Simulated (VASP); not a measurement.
**ZrO2: single point with PBE**

Crystal: ZrO2.

```
CELL_PARAMETERS angstrom
0.00000 2.53500 2.53500
2.53500 0.00000 2.53500
2.53500 2.53500 0.00000
ATOMIC_POSITIONS crystal
Zr 0.95562 0.95562 0.04438
O 0.25000 0.25000 0.25000
O 0.75000 0.75000 0.75000
```

This cell differs from its parent crystal: atom 1 (Zr) moved by (+0.000, -0.225) A along [1 1 0] and z.

* Program: VASP 6.6.1
* Task: single point
* Functional: PBE
* Potentials or basis: VASP PAW PBE potentials, release 64 (Zr_sv, O)
* Cutoff: 600 eV
* k mesh: 8 × 8 × 8
* Occupations: gaussian, width 0.05 eV
* Spin: no spin polarisation

```yaml
Pressure: 12.5 GPa
Largest_force: 1.675 eV/Å
Band_gap_on_the_k_mesh: 3.29 eV (least direct gap 3.72 eV)
```

Forces in eV/Å, atoms in the order of the input:
```
Zr   0.000  0.000  1.675
O    0.000  0.000 -0.837
O    0.000  0.000 -0.837
```

Stress tensor (GPa, compression positive):
```
12.95  0.00  0.00
 0.00 12.95  0.00
 0.00  0.00 11.55
```

Levels at points of the mesh, in eV from the valence-band top:
```
           k point  band 10  band 11  band 12  band 13  band 14  band 15
(0.00, 0.00, 0.00)    -1.29    -0.77    -0.77     3.29     4.27     6.42
(0.50, 0.00, 0.00)    -2.60    -1.94    -1.93     4.05     4.25     5.82
(0.50, 0.50, 0.00)    -1.62    -1.62    -0.32     3.91     4.69     6.51
(0.00, 0.50, 0.50)    -2.27    -1.41     0.00     3.78     4.73     5.79
```

It took 70 s on 1 thread of AMD EPYC 7R43 64-Core Processor (Zen 3), with other jobs on the host, peak memory 0.16 GiB.

Caveat: the cell differs from its parent crystal (atom 1 (Zr) moved by (+0.000, -0.225) A along [1 1 0] and z); the cell stands under pressure; forces of over 1 eV/Å act on the atoms, so gaps and moduli don't describe the material at rest. A k mesh can miss the band edges.
